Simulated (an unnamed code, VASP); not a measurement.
# Rh in VASP and in the unnamed code

File INCAR:

```
PREC = Accurate ; ENCUT = 600
EDIFF = 1E-6 ; ISMEAR = -1
SIGMA = 0.15 ; LREAL = False
LASPH = True ; NELM = 100
ALGO = Normal ; ISIF = 3
LWAVE = False ; LCHARG = False
GGA = PS ; IVDW = 12
IBRION = 2 ; NSW = 80
EDIFFG = -0.01
```

Contents of KPOINTS:

```
regular mesh
0
Gamma
  11 11 6
```

The input POSCAR:

```
Rh
1.0
    2.7309790000      0.0000000000      0.0000000000
   -1.3654895000      2.3650971912      0.0000000000
    0.0000000000      0.0000000000      4.4284890000
Rh
2
Direct
    0.6666670000      0.3333330000      0.7500000000
    0.3333330000      0.6666670000      0.2500000000
```

Input for the unnamed code:

```yaml
crystal:
  lattice:
    - [2.730979, 0.0, 0.0]
    - [-1.3654894999999994, 2.365097191201823, 0.0]
    - [0.0, 0.0, 4.428489]
  atoms:
    - { symbol: Rh, position: [0.666667, 0.333333, 0.75] }
    - { symbol: Rh, position: [0.33333300000000005, 0.666667, 0.25] }
kpoints:
  mp_grid:
    grid: [11, 11, 6]
hamiltonian:
  xc: pbesol
  dispersion: d3bj
scf:
  occupations:
    method: fermi_dirac
    width: 0.15
relax:
  cell: {}
```

Alike in both runs: task relaxation of cell and atoms; functional PBEsol; dispersion D3(BJ); k mesh 11 × 11 × 6; occupations fermi-dirac, width 0.15 eV; no spin polarisation.

|  | VASP | unnamed code |
| --- | --- | --- |
| version | VASP 6.6.1 | unnamed code |
| potentials or method | VASP PAW PBE potentials, release 64 (Rh_pv), cutoff 600 eV | plane waves, PAW |
| valence electrons in the cell | 30 | 34 |

VASP gave:

| Item | Value |
| --- | --- |
| relaxed volume (Å³/atom) | 13.26 |
| relaxed length of the cell vector where the two differ most in proportion (Å) | 2.668 |

Problem. Estimate the unnamed code's values.

Solution. Relaxed volume (Å³/atom): 13.27; relaxed length of the cell vector where the two differ most in proportion (Å): 2.668.

VASP's potentials were made for PBE, not for PBEsol. VASP's potentials hold 30 valence electrons a cell and the unnamed code's 34, so a difference there can come from the potentials and not from the codes. The unnamed code's warnings: structure snapped to symmetry.
